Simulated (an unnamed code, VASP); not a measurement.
# TePt: VASP beside the unnamed code

```
Te Pt
1.0
     4.72765    0.00000    0.00000
    -2.36382    4.09426    0.00000
     0.00000    0.00000    5.44600
Te Pt
2 2
Direct
  0.33333 0.66667 0.25000
  0.66667 0.33333 0.75000
  0.00000 0.00000 0.00000
  0.00000 0.00000 0.50000
```

Change from the starting cell: strain +0.1500 x Voigt [1, 1, 0, 0, 0, 0], atoms carried along.

Alike in both runs: task single point; functional r2SCAN; k mesh 12 × 12 × 10; occupations gaussian, width 0.15 eV; no spin polarisation.

```csv
,VASP,unnamed code
version,VASP 6.6.1,unnamed code
potentials or method,"VASP PAW PBE potentials, release 64 (Te, Pt)","scalar-relativistic, plane waves, PAW"
plane-wave cutoff (eV),520,500
valence electrons in the cell,32,68
```

```tsv
	VASP	unnamed code	unnamed code less VASP
gap on the k mesh at the Fermi level (eV)	none	none	-
pressure (GPa)	-13.3	-13.3	+0.04
traceless stress, the component that is largest in VASP (GPa)	7.22	7.15	-0.067
```

VASP's potentials were made for PBE, not for r2SCAN. A gap of «none» marks a metal or a gap that the smearing closes. With one functional, cell and mesh, what is left measures potentials, basis and numerics. VASP's potentials hold 32 valence electrons a cell and the unnamed code's 68, so a difference there can come from the potentials and not from the codes.

Spin-orbit coupling is off throughout.

Run times:

|  | VASP | unnamed code |
| --- | --- | --- |
| wall time | not given | 59 s |
| run on | 1 core | 1 thread |
| processor | Intel Xeon 6975P-C (Granite Rapids) | Arm Neoverse V1 |
| launch command | `mpirun -np 1 vasp_std > vasp.out` | `dft run input.yaml --threads 1 --pin off --max-ram 2560MiB --backend cpu --events-out ev --progress --plain --runs-dir out` |

Each run was timed once on a shared host, so it is rough. A time includes anything else that the run computed. The unnamed code was a development build.
